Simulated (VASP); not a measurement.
# Be7Te: relaxation of cell and atoms with PBE

The system is Be7Te.

```
Be Te
1.0
     4.80295    0.00000    0.00000
     0.00000    4.80295    0.00000
     0.00000    0.00000    4.80295
Be Te
7 1
Direct
  0.25262 0.25262 0.25262
  0.00000 0.50000 0.50000
  0.50000 0.50000 0.00000
  0.50000 0.00000 0.50000
  0.74738 0.25262 0.74738
  0.74738 0.74738 0.25262
  0.25262 0.74738 0.74738
  0.00000 0.00000 0.00000
```

The cell was generated, and may not be a known phase.

| Item | Value |
| --- | --- |
| Program | VASP 6.6.1 |
| Task | relaxation of cell and atoms |
| Functional | PBE |
| Potentials or basis | VASP PAW PBE potentials, release 64 (Be, Te) |
| Cutoff | 600 eV |
| k mesh | 4 × 4 × 4 |
| Occupations | gaussian, width 0.2 eV |
| Spin | no spin polarisation |
| Dipole correction | no |
| Further INCAR settings | ALGO = Normal; EDIFF = 1e-07; IBRION = 2; EDIFFG = -0.08; NSW = 36; ISIF = 3 |

```
Relaxed volume                        : 16.44 Å³/atom
Relaxed cell                          : a = 5.085 Å, b = 5.085 Å, c = 5.085 Å, α = 90.00°, β = 90.00°, γ = 90.00°
Space group after relaxing (to 0.1 Å) : P-43m (No. 215)
Pressure after relaxing               : -0.1 GPa
Largest force after relaxing          : 0.025 eV/Å
Band gap on the k mesh                : zero (bands 10 and 11 overlap by 1.50 eV)
```

Forces in eV/Å, atoms in the order of the input:
```
Be   0.014  0.014  0.014
Be   0.000  0.000  0.000
Be   0.000  0.000  0.000
Be   0.000  0.000  0.000
Be  -0.014  0.014 -0.014
Be  -0.014 -0.014  0.014
Be   0.014 -0.014 -0.014
Te   0.000  0.000  0.000
```

Final structure:
```
Be Te
1.0
     5.08514    0.00000    0.00000
     0.00000    5.08514    0.00000
     0.00000    0.00000    5.08514
Be Te
7 1
Direct
  0.35143 0.35143 0.35143
  0.00000 0.50000 0.50000
  0.50000 0.50000 0.00000
  0.50000 0.00000 0.50000
  0.64857 0.35143 0.64857
  0.64857 0.64857 0.35143
  0.35143 0.64857 0.64857
  0.00000 0.00000 0.00000
```

Levels at points of the mesh, in eV from the Fermi level:
| k point | band 8 | band 9 | band 10 | band 11 | band 12 | band 13 |
| --- | --- | --- | --- | --- | --- | --- |
| (0.00, 0.00, 0.00) | -1.19 | -1.19 | -1.19 | -0.97 | 1.91 | 1.91 |
| (0.50, 0.00, 0.00) | -2.37 | -2.07 | 0.14 | 0.63 | 1.34 | 1.34 |
| (0.50, 0.50, 0.00) | -1.41 | -1.41 | -1.03 | 0.32 | 0.32 | 0.44 |
| (0.50, 0.50, 0.50) | -3.79 | 0.52 | 0.52 | 1.83 | 2.02 | 2.02 |

Wall time 6.5 min on 1 thread of Intel Xeon 8481C (shared host), peak memory 0.26 GiB.

Caveat: the volume moved by over 15 % at a fixed basis, so the end points are rough; spin-orbit coupling is left out, which moves the levels of the heavy elements.
